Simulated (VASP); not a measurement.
# GaN (P1) in VASP: notebook

The runs below take GaN through single point, with PBE.

Everything below comes from runs of VASP 6.6.1. Logs are shortened: lines on timing, memory, paths and dates and some standing lists are left out, and cuts for length are marked.

## Step 1: The cell of the first run

The typed cell holds 8 atoms: a = 3.180 Å, b = 3.180 Å, c = 10.376 Å, α = 87.37°, β = 84.72°, γ = 60.00°.

## Step 2: Single point, PBE

Input file INCAR:

```
  ALGO = Normal
  EDIFF = 1E-6
  ENCUT = 520
  GGA = PE
  ISIF = 2
  ISMEAR = 0
  LASPH = T
  LCHARG = T
  LELF = T
  LREAL = F
  LVHAR = T
  LWAVE = F
  NBANDS = 46
  NELM = 60
  PREC = Accurate
  SIGMA = 0.05
```

Input file KPOINTS:

```
k-points
0
Gamma
  10 10 3
```

Input file POSCAR:

```
GaN
1.0
   -3.1799996605      0.0000000000      0.0000000000
   -1.5899998302     -2.7539604900      0.0000000000
   -0.9539998981      0.0000000000     10.3320000000
Ga N
4 4
Direct
    0.0614583333      0.3333333333      0.9062500000
    0.2114583333      0.3333333333      0.4062500000
    0.6197916667      0.6666666667      0.1562500000
    0.4697916667      0.6666666667      0.6562500000
    0.3052083333      0.3333333333      0.0937500000
    0.1552083333      0.3333333333      0.5937500000
    0.5635416667      0.6666666667      0.3437500000
    0.4135416667      0.6666666667      0.8437500000
```

Potentials or basis: VASP PAW PBE potentials, release 64 (Ga_d, N).

Command:

```
$ cat potpaw_PBE.64/Ga_d/POTCAR potpaw_PBE.64/N/POTCAR > POTCAR
$ mpirun -np 1 vasp_std > vasp.out
```

OUTCAR:

```text
EDIFF = 1E-6
   ENCUT = 520
   GGA = PE
   ISIF = 2
   ISMEAR = 0
   LASPH = T
   LREAL = F
   NELM = 60
   PREC = Accurate

 ion  position               nearest neighbor table
   1  0.061  0.333  0.906-   8 1.95   8 1.95   8 1.95   5 2.16   3 2.81
   2  0.211  0.333  0.406-   6 1.94   7 1.95   7 1.95   7 1.95
   3  0.620  0.667  0.156-   7 1.94   5 1.95   5 1.95   5 1.95   1 2.81
   4  0.470  0.667  0.656-   8 1.94   6 1.95   6 1.95   6 1.95
   5  0.305  0.333  0.094-   3 1.95   3 1.95   3 1.95   1 2.16
   6  0.155  0.333  0.594-   2 1.94   4 1.95   4 1.95   4 1.95
   7  0.564  0.667  0.344-   3 1.94   2 1.95   2 1.95   2 1.95
   8  0.414  0.667  0.844-   4 1.94   1 1.95   1 1.95   1 1.95

  LATTYP: Found a base centered monoclinic cell.
 ALAT       =     3.1799996605
 B/A-ratio  =     1.7320508076
 C/A-ratio  =     3.2628777281
 COS(beta)  =    -0.0919433779

  Lattice vectors:

 A1 = (   1.5899998303,  -2.7539604900,   0.0000000000)
 A2 = (   1.5899998302,   2.7539604900,   0.0000000000)
 A3 = (  -0.9539998981,   0.0000000000,  10.3320000000)

Analysis of symmetry for initial positions (statically):
=====================================================================
 Subroutine PRICEL returns:
 Original cell was already a primitive cell.

 Routine SETGRP: Setting up the symmetry group for a
 base centered monoclinic supercell.

 Subroutine GETGRP returns: Found  1 space group operations
 (whereof  1 operations were pure point group operations)
 out of a pool of  4 trial point group operations.

The static configuration has the point symmetry C_1 .

Analysis of symmetry for dynamics (positions and initial velocities):
=====================================================================
 Subroutine PRICEL returns:
 Original cell was already a primitive cell.

 Routine SETGRP: Setting up the symmetry group for a
 base centered monoclinic supercell.

 Subroutine GETGRP returns: Found  1 space group operations
 (whereof  1 operations were pure point group operations)
 out of a pool of  4 trial point group operations.

The dynamic configuration has the point symmetry C_1 .

 Subroutine INISYM returns: Found  1 space group operations
 (whereof  1 operations are pure point group operations),
 and found     1 'primitive' translations

----------------------------------------------------------------------------------------

                                     Primitive cell

  volume of cell :      90.4835

  direct lattice vectors                    reciprocal lattice vectors
    -3.179999661  0.000000000  0.000000000    -0.314465442  0.181556708 -0.029036005
    -1.589999830 -2.753960490  0.000000000     0.000000000 -0.363113416  0.000000000
    -0.953999898  0.000000000 10.332000000     0.000000000  0.000000000  0.096786682

  length of vectors
     3.179999661  3.179999660 10.375950068     0.364272483  0.363113416  0.096786682

  position of ions in fractional coordinates (direct lattice)
     0.061458333  0.333333333  0.906250000
     0.211458333  0.333333333  0.406250000
     0.619791667  0.666666667  0.156250000
     0.469791667  0.666666667  0.656250000
     0.305208333  0.333333333  0.093750000
     0.155208333  0.333333333  0.593750000
     0.563541667  0.666666667  0.343750000
     0.413541667  0.666666667  0.843750000

  ion indices of the primitive-cell ions
   primitive index   ion index
                 1           1
                 2           2
                 3           3
                 4           4
                 5           5
                 6           6
                 7           7
                 8           8

----------------------------------------------------------------------------------------

 KPOINTS: k-points

Automatic generation of k-mesh.
 Grid dimensions read from file:
 generate k-points for:   10   10    3

 Generating k-lattice:

  Cartesian coordinates                     Fractional coordinates (reciprocal lattice)
    -0.031446544  0.018155671 -0.002903600     0.100000000 -0.000000000 -0.000000000
     0.000000000 -0.036311342  0.000000000     0.000000000  0.100000000  0.000000000
     0.000000000  0.000000000  0.032262227     0.000000000  0.000000000  0.333333333

  Length of vectors
     0.036427248  0.036311342  0.032262227

  Shift w.r.t. Gamma in fractional coordinates (k-lattice)
     0.000000000  0.000000000  0.000000000

 Subroutine IBZKPT returns following result:
 ===========================================

 Found    152 irreducible k-points:

 Following reciprocal coordinates:
            Coordinates               Weight
  0.000000  0.000000  0.000000      1.000000
  0.100000 -0.000000 -0.000000      2.000000
 -0.100000 -0.100000  0.000000      2.000000
  0.200000 -0.000000 -0.000000      2.000000
 -0.200000 -0.200000  0.000000      2.000000
  0.300000 -0.000000 -0.000000      2.000000
[... 16 lines left out ...]
  0.300000  0.400000 -0.000000      2.000000
 -0.200000  0.100000  0.000000      2.000000
 [... further k-points ...]
   k-points           NKPTS =    152   k-points in BZ     NKDIM =    152   number of bands    NBANDS=     46
   number of dos      NEDOS =    301   number of ions     NIONS =      8
   total plane-waves  NPLWV =  46080
   dimension x,y,z NGX =    24 NGY =   24 NGZ =   80
   dimension x,y,z NGXF=    48 NGYF=   48 NGZF=  160
   ions per type =               4   4
   NGX,Y,Z   is equivalent  to a cutoff of  12.55, 12.55, 12.82 a.u.
   NGXF,Y,Z  is equivalent  to a cutoff of  25.09, 25.09, 25.64 a.u.
 SYSTEM =  unknown system
   PREC   = accura    normal or accurate (medium, high low for compatibility)
   ISTART =      0    job   : 0-new  1-cont  2-samecut
   ICHARG =      2    charge: 1-file 2-atom 10-const
   ISPIN  =      1    spin polarized calculation?
   LNONCOLLINEAR =      F non collinear calculations
   LSORBIT =      F    spin-orbit coupling
   LASPH  =      T    aspherical Exc in radial PAW
   ENCUT  =  520.0 eV  38.22 Ry    6.18 a.u.   5.91  5.91 19.29*2*pi/ulx,y,z
   NELM   =     60;   NELMIN=  2; NELMDL= -5     # of ELM steps
   EDIFF  = 0.1E-05   stopping-criterion for ELM
   LREAL  =      F    real-space projection
   EDIFFG = 0.1E-04   stopping-criterion for IOM
   NSW    =      0    number of steps for IOM
   IBRION =     -1    ionic relax: 0-MD 1-quasi-New 2-CG
   NFREE  =      0    steps in history (QN), initial steepest desc. (CG)
   ISIF   =      2    stress and relaxation
   ISYM   =      2    0-nonsym 1-usesym 2-fastsym
   POTIM  = 0.5000    time-step for ionic-motion
   TEBEG  =    0.0;   TEEND  =   0.0 temperature during run
   PSTRESS=    0.0 pullay stress
   NELECT =      72.0000    total number of electrons
   NUPDOWN=      -1.0000    fix difference up-down
   EMIN   =  10.00;   EMAX   =-10.00  energy-range for DOS
   EFERMI =   0.00;   METHOD = LEGACY
   ISMEAR =     0;   SIGMA  =   0.05  broadening in eV -4-tet -1-fermi 0-gaus
   EFERMI_NEDOS =   21; number of points for ismear=-14 and -15
   IALGO  =     38    algorithm
   IMIX   =      4    mixing-type and parameters
     AMIX     =   0.40;   BMIX     =  1.00
     AMIX_MAG =   1.60;   BMIX_MAG =  1.00
  volume/ion in A,a.u.               =      11.31        76.33
  Fermi-wavevector in a.u.,A,eV,Ry     =   1.517036  2.866783 31.312431  2.301399
  Thomas-Fermi vector in A             =   2.626346
   LORBIT       =      0    0 simple, 1 ext, 2 COOP (PROOUT), +10 PAW based schemes
   GGA     = PE    functional components
   LHFCALC =     F    Hartree Fock is set to
   AEXX    =    0.0000 exact exchange contribution
   IVDW    =     0    specifies the selected vdW correction
   LEPSILON=     F    determine dielectric tensor
   LRPA    =     F    only Hartree local field effects (RPA)
 non-spin polarized calculation
 Gauss-broadening in eV      SIGMA  =   0.05
  energy-cutoff  :      520.00
  volume of cell :       90.48
 maximum number of plane-waves:      2456
   NGX = 11   NGY = 11   NGZ = 39

 number of electron      72.0000000 magnetization

 Free energy of the ion-electron system (eV)
  ---------------------------------------------------
  ext. energy  EPLUGINS =         0.00000000
  ---------------------------------------------------
  free energy    TOTEN  =       -47.82407017 eV

  energy without entropy =      -47.82407017  energy(sigma->0) =      -47.82407017

 E-fermi :   5.9525     XC(G=0): -11.7515

 val. band max:        5.6908084707   @ k =   0.0000   0.0000   0.0000
 cond. band min:       7.1231077669   @ k =   0.0000   0.0000   0.0000
 fundamental gap:      1.4322992962
 Fermi energy:         5.9525377228

 k-point     1 :       0.0000    0.0000    0.0000
  band No.  band energies     occupation
      1     -10.6408      2.00000
      2     -10.1057      2.00000
      3      -9.9247      2.00000
      4      -9.5206      2.00000
      5      -8.3444      2.00000
      6      -8.2895      2.00000
[... 38 lines left out ...]
     45      15.5258      0.00000
     46      15.5829      0.00000

 k-point     2 :       0.1000   -0.0000   -0.0000
  band No.  band energies     occupation
      1     -10.5430      2.00000
      2     -10.0455      2.00000
      3      -9.8618      2.00000
      4      -9.4913      2.00000
      5      -8.3318      2.00000
      6      -8.2916      2.00000
[... 38 lines left out ...]
     45      15.1324      0.00000
     46      15.5907      0.00000

 k-point     3 :      -0.1000   -0.1000    0.0000
  band No.  band energies     occupation
      1     -10.5435      2.00000
      2     -10.0470      2.00000
      3      -9.8611      2.00000
      4      -9.4916      2.00000
      5      -8.3360      2.00000
      6      -8.2749      2.00000
[... 38 lines left out ...]
     45      15.3591      0.00000
     46      15.6237      0.00000

 k-point     4 :       0.2000   -0.0000   -0.0000
  band No.  band energies     occupation
      1     -10.2925      2.00000
      2      -9.8986      2.00000
      3      -9.7172      2.00000
      4      -9.4203      2.00000
      5      -8.3046      2.00000
      6      -8.2854      2.00000
[... 920 lines left out ...]
     45      14.8773      0.00000
     46      15.1813      0.00000

 k-point    23 :       0.3000    0.4000   -0.0000
  band No.  band energies     occupation
      1      -9.9111      2.00000
      2      -9.6745      2.00000
      3      -9.5226      2.00000
      4      -9.2912      2.00000
      5      -8.2581      2.00000
      6      -8.1791      2.00000
[... 38 lines left out ...]
     45      14.5392      0.00000
     46      15.2160      0.00000

 k-point    24 :      -0.2000    0.1000    0.0000
  band No.  band energies     occupation
      1     -10.1097      2.00000
      2      -9.7921      2.00000
      3      -9.6232      2.00000
      4      -9.3627      2.00000
      5      -8.2860      2.00000
      6      -8.2692      2.00000
[... 38 lines left out ...]
     45      14.6366      0.00000
     46      15.2305      0.00000

 [... further k-points ...]
[... 5 lines left out ...]
  --------------------------------------------------------------------------------------
  -------------------------------------------------------------------------------------
  Total        1.5087136      3.8875602      5.1417949      0.4954295      0.5827488      3.2706909
  in kB       26.7145722     68.8364610     91.0450113      8.7724971     10.3186479     57.9136463
  external PRESSURE =      62.1986815 kB  Pullay stress =       0.0000000 kB

 VOLUME and BASIS-vectors are now :
 -----------------------------------------------------------------------------
  energy-cutoff  :      520.00
  volume of cell :       90.48
      direct lattice vectors                 reciprocal lattice vectors
    -3.179999661  0.000000000  0.000000000    -0.314465442  0.181556708 -0.029036005
    -1.589999830 -2.753960490  0.000000000     0.000000000 -0.363113416  0.000000000
    -0.953999898  0.000000000 10.332000000     0.000000000  0.000000000  0.096786682

 POSITION                                       TOTAL-FORCE (eV/Angst)
 -----------------------------------------------------------------------------------
     -1.59000     -0.91799      9.36338        -0.994957      0.200190      0.440997
     -1.59000     -0.91799      4.19738         0.015245     -0.002731     -0.295947
     -3.18000     -1.83597      1.61438         0.146532     -0.334276      0.170253
     -3.18000     -1.83597      6.78038        -0.064777     -0.043321     -0.327017
     -1.59000     -0.91799      0.96863         1.115539      0.455013     -0.582893
     -1.59000     -0.91799      6.13463        -0.004543     -0.016838      0.256798
     -3.18000     -1.83597      3.55163         0.059929      0.035843      0.316904
     -3.18000     -1.83597      8.71762        -0.272968     -0.293879      0.020905
 -----------------------------------------------------------------------------------
    total drift:                                0.000030     -0.000400     -0.000233

  FREE ENERGIE OF THE ION-ELECTRON SYSTEM (eV)
  ---------------------------------------------------
  free  energy   TOTEN  =       -47.8240701723 eV

  energy  without entropy=      -47.8240701723  energy(sigma->0) =      -47.82407017
```

Run time: 15 min. Hardware: 1 thread of Intel Xeon 8259CL, shared host; peak memory 0.53 GiB.

Results:

| Property | Result |
| --- | --- |
| Free energy | -47.8241 eV |
| Pressure | 6.2 GPa |
| Largest force | 1.338 eV/Å |
| Band gap on the k mesh | 1.43 eV |

Forces in eV/Å, atoms in the order of the input:
```
Ga  -0.995  0.200  0.441
Ga   0.015 -0.003 -0.296
Ga   0.147 -0.334  0.170
Ga  -0.065 -0.043 -0.327
N    1.116  0.455 -0.583
N   -0.005 -0.017  0.257
N    0.060  0.036  0.317
N   -0.273 -0.294  0.021
```

Stress tensor (GPa, compression positive):
```
2.67 0.88 5.79
0.88 6.88 1.03
5.79 1.03 9.10
```

Levels at points of the mesh, in eV from the valence-band top:
```
           k point  band 34  band 35  band 36  band 37  band 38  band 39
(0.00, 0.00, 0.00)    -0.37    -0.23     0.00     1.43     3.73     4.02
(0.50, 0.00, 0.00)    -2.07    -1.58    -1.10     3.45     4.41     4.89
(0.50, 0.50, 0.00)    -2.08    -1.37    -1.08     3.13     3.99     4.78
(0.00, 0.50, 0.00)    -1.89    -1.73    -1.28     3.24     4.16     4.87
```

Caveat: the cell stands under pressure; forces of over 1 eV/Å act on the atoms, so gaps and moduli don't describe the material at rest.

## Step 3: Single point, PBE

Input file INCAR:

```
  ALGO = Normal
  EDIFF = 1E-6
  ENCUT = 520
  GGA = PE
  ISIF = 2
  ISMEAR = 0
  LASPH = T
  LCHARG = F
  LREAL = F
  LWAVE = F
  NBANDS = 46
  NELM = 80
  PREC = Accurate
  SIGMA = 0.05
```

KPOINTS is that of step 2.

Input file POSCAR:

```
GaN
1.0
   -3.1799996605      0.0000000000      0.0000000000
   -1.5899998302     -2.7539604900      0.0000000000
   -0.6359999321      0.0000000000     10.3320000000
Ga N
4 4
Direct
    0.1520833333      0.3333333333      0.9062500000
    0.2520833333      0.3333333333      0.4062500000
    0.6354166667      0.6666666667      0.1562500000
    0.5354166667      0.6666666667      0.6562500000
    0.3145833333      0.3333333333      0.0937500000
    0.2145833333      0.3333333333      0.5937500000
    0.5979166667      0.6666666667      0.3437500000
    0.4979166667      0.6666666667      0.8437500000
```

Potentials or basis: VASP PAW PBE potentials, release 64 (Ga_d, N).

Command:

```
$ cat potpaw_PBE.64/Ga_d/POTCAR potpaw_PBE.64/N/POTCAR > POTCAR
$ mpirun -np 1 vasp_std > vasp.out
```

It took 15 min on 1 thread of Intel Xeon 8259CL, shared host; peak memory 0.53 GiB.

Results (log left out):

* Free energy: -48.2215 eV
* Pressure: 6.6 GPa
* Largest force: 0.986 eV/Å
* Band gap on the k mesh: 1.67 eV

Forces on the atoms (eV/Å):
```
Ga  -0.787  0.097  0.336
Ga   0.013 -0.001 -0.219
Ga   0.149 -0.171  0.020
Ga  -0.057 -0.020 -0.235
N    0.866  0.223 -0.414
N   -0.004 -0.008  0.200
N    0.052  0.017  0.229
N   -0.232 -0.137  0.083
```

Stress tensor (GPa, compression positive):
```
4.73 0.72 4.78
0.72 6.69 0.44
4.78 0.44 8.28
```

Levels at points of the mesh, in eV from the valence-band top:
| k point | band 33 | band 34 | band 35 | band 36 | band 37 | band 38 | band 39 | band 40 |
| --- | --- | --- | --- | --- | --- | --- | --- | --- |
| (0.00, 0.00, 0.00) | -0.61 | -0.30 | -0.18 | 0.00 | 1.67 | 3.95 | 4.11 | 4.17 |
| (0.50, 0.00, 0.00) | -2.22 | -2.06 | -1.72 | -1.12 | 3.98 | 4.45 | 5.12 | 5.17 |
| (0.50, 0.50, 0.00) | -2.11 | -2.06 | -1.52 | -1.15 | 3.68 | 4.14 | 4.84 | 5.43 |
| (0.00, 0.50, 0.00) | -2.09 | -1.98 | -1.80 | -1.18 | 3.85 | 4.25 | 4.97 | 5.21 |

Caveat: the cell stands under pressure.
